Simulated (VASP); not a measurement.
A run of VASP 6.6.1 is set up as follows.

The input INCAR:

```
SYSTEM = ScAgSbCl
ALGO     = Normal         ! electronic algorithm
EDIFF    = 1E-6           ! SCF threshold, eV
ENCUT    = 500            ! plane-wave cutoff, eV
GGA      = PE             ! functional
GGA_COMPAT= .FALSE.      
ISIF     = 2              ! what is computed and relaxed
ISMEAR   = 0              ! smearing method
LASPH    = .TRUE.         ! aspherical terms in the spheres
LCHARG   = .FALSE.        ! write CHGCAR
LREAL    = .FALSE.        ! projectors in reciprocal space
LWAVE    = .FALSE.        ! write WAVECAR
NBANDS   = 44             ! bands
NELM     = 120            ! most SCF steps
PREC     = Accurate       ! precision mode
SIGMA    = 0.15           ! smearing width, eV
```

Contents of KPOINTS:

```
k-points
0
G
  3 3 2
  0 0 0
```

The input POSCAR:

```
ScAgSbCl
1.0
    4.2005907560      0.0000000000      0.0000000000
    0.0000000000      4.2346143706      0.0000000000
    0.0000000000      0.0000000000      9.5654168078
Sc Ag Sb Cl
2 2 2 2
Direct
    0.5000000000      0.5000000000      0.1890754421
    0.0000000000      0.0000000000      0.8109245579
    0.5000000000      0.0000000000      0.5009889937
    0.0000000000      0.5000000000      0.4990110063
    0.5000000000      0.5000000000      0.7082866517
    0.0000000000      0.0000000000      0.2917133483
    0.5000000000      0.0000000000      0.9999801327
    0.0000000000      0.5000000000      0.0000198673
```

Potentials or basis: VASP PAW PBE potentials, release 64 (Sc_sv, Ag, Sb, Cl).

Run with:

```bash
$ cat potpaw_PBE.64/Sc_sv/POTCAR potpaw_PBE.64/Ag/POTCAR potpaw_PBE.64/Sb/POTCAR potpaw_PBE.64/Cl/POTCAR > POTCAR
$ mpirun -np 1 vasp_std > vasp.out
```

Question: Estimate the pressure.

Answer: -0.2 GPa.

Question: What does it give for the band gap on the k mesh?

Answer: Zero (bands 34 and 35 overlap by 0.12 eV).

Question: What does it give for the largest force?

Answer: 0.036 eV/Å.

Forces on the atoms (eV/Å):
```
Sc   0.000  0.000 -0.036
Sc   0.000  0.000  0.036
Ag   0.000  0.000  0.000
Ag   0.000  0.000  0.000
Sb   0.000  0.000 -0.036
Sb   0.000  0.000  0.036
Cl   0.000  0.000 -0.007
Cl   0.000  0.000  0.007
```

Caveat: the k points lie up to 0.50 Å⁻¹ apart; semilocal functionals underestimate gaps, and a narrow one can read as zero; spin-orbit coupling is left out, which moves the levels of the heavy elements.

Timing: the PBE single point behind this (8 atoms in its input) took 62 s on one MPI rank of Intel Xeon 8481C. The host was shared with other jobs.
